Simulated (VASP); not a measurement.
CsGeI3:

```
I Cs Ge
1.0
     4.20863    2.42985    3.56159
    -4.20863    2.42985    3.56159
     0.00000   -4.85971    3.56159
I Cs Ge
3 1 1
Direct
  0.50693 0.99874 0.50693
  0.50693 0.50693 0.99874
  0.99874 0.50693 0.50693
  0.01000 0.01000 0.01000
  0.53943 0.53943 0.53943
```

| Property | Result |
| --- | --- |
| Program | VASP 6.6.1 |
| Task | relaxation of cell and atoms |
| Functional | PBE |
| Potentials or basis | VASP PAW PBE potentials, release 64 (I, Cs_sv, Ge_d) |
| Cutoff | 600 eV |
| k mesh | 4 × 4 × 4 |
| Occupations | fermi-dirac, width 0.1 eV |
| Spin | no spin polarisation |

At the start: pressure 0.7 GPa; volume 43.71 Å³/atom.

How do energy, volume and symmetry change on relaxing?

Over 6 steps the energy falls by 6.0 meV/atom and the volume is 46.50 Å³/atom (+6.4 %); space group R3m (No. 160, to 0.1 Å) before and after.

Step by step:
| step | energy change (eV) | largest force (eV/Å) | pressure (GPa) | volume (Å³) |
| --- | --- | --- | --- | --- |
| 1 | 0.0000 | 0.0663 | 0.73 | 218.53 |
| 2 | -0.0181 | 0.1541 | 0.19 | 224.89 |
| 3 | -0.0193 | 0.2051 | 0.00 | 227.50 |
| 4 | -0.0226 | 0.1739 | 0.11 | 228.44 |
| 5 | -0.0289 | 0.0606 | 0.00 | 231.25 |
| 6 | -0.0298 | 0.0066 | 0.01 | 232.49 |

Final structure:
```
CELL_PARAMETERS angstrom
4.28968 2.47665 3.64722
-4.28968 2.47665 3.64722
0.00000 -4.95330 3.64722
ATOMIC_POSITIONS crystal
I 0.50585 0.99538 0.50585
I 0.50585 0.50585 0.99538
I 0.99538 0.50585 0.50585
Cs 0.01010 0.01010 0.01010
Ge 0.54484 0.54484 0.54484
```

The PBE cell relaxation behind this (5 atoms in its input) took 3.8 min of wall time on one MPI rank of Intel Xeon 6975P-C (Granite Rapids). Launch command: `mpirun -np 1 vasp_std > vasp.out`. The host was shared with other jobs.
